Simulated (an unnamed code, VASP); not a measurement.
## PtF2 in VASP and in the unnamed code

```
Pt F
1.0
    -2.77374    2.77374    2.71358
     2.77374   -2.77374    2.71358
     2.77374    2.77374   -2.71358
Pt F
2 4
Direct
  0.75000 0.75000 0.00000
  0.25000 0.25000 0.00000
  0.75149 0.25149 0.00298
  0.24851 0.74851 0.99702
  0.74851 0.75149 0.50000
  0.25149 0.24851 0.50000
```

Change from the starting cell: species swapped into the Zr2Ir type (I4/mcm, No. 140).

Alike in both runs: functional PBE; k mesh 4 × 4 × 4; occupations gaussian, width 0.1 eV; collinear spin.

The unnamed code relaxed the structure, and its values are those at the end. VASP's run is a single point on that final structure, the one shown.

|  | VASP | unnamed code |
| --- | --- | --- |
| version | VASP 6.6.1 | unnamed code |
| potentials or method | VASP PAW PBE potentials, release 64 (Pt, F) | scalar-relativistic, plane waves, PAW |
| plane-wave cutoff (eV) | 600 | 420 |
| valence electrons in the cell | 48 | 64 |

|  | VASP | unnamed code | unnamed code less VASP |
| --- | --- | --- | --- |
| gap on the k mesh at the Fermi level (eV) | none | none | - |
| pressure (GPa) | -0.8 | -0.3 | +0.51 |
| rms of the force components (eV/Å) | 0.005 | 0.005 | +0.0001 |
| net moment per atom (μB) | 0.43 | 0.44 | +0.005 |
| size of the moment on the site where the two differ most (μB) | 1.00 | 0.91 | -0.090 |

Site moments also hang on the region over which each program counts them. A gap of «none» marks a metal or a gap that the smearing closes. VASP's potentials hold 48 valence electrons a cell and the unnamed code's 64, so a difference there can come from the potentials and not from the codes.

The k mesh is coarse, so the values compare programs but aren't converged. Neither program's run includes spin-orbit coupling.

Time and hardware:

- unnamed code: 94 s of wall time on 1 thread of an Arm Neoverse N1, started by `dft run input.yaml --threads 1 --pin off --max-ram 2048MiB --backend cpu --events-out ev --progress --plain --runs-dir out`.

Each run was timed once on a host shared with other jobs, which can slow it. The unnamed code's time covers its whole relaxation, of 7 steps. The unnamed code was a development build.
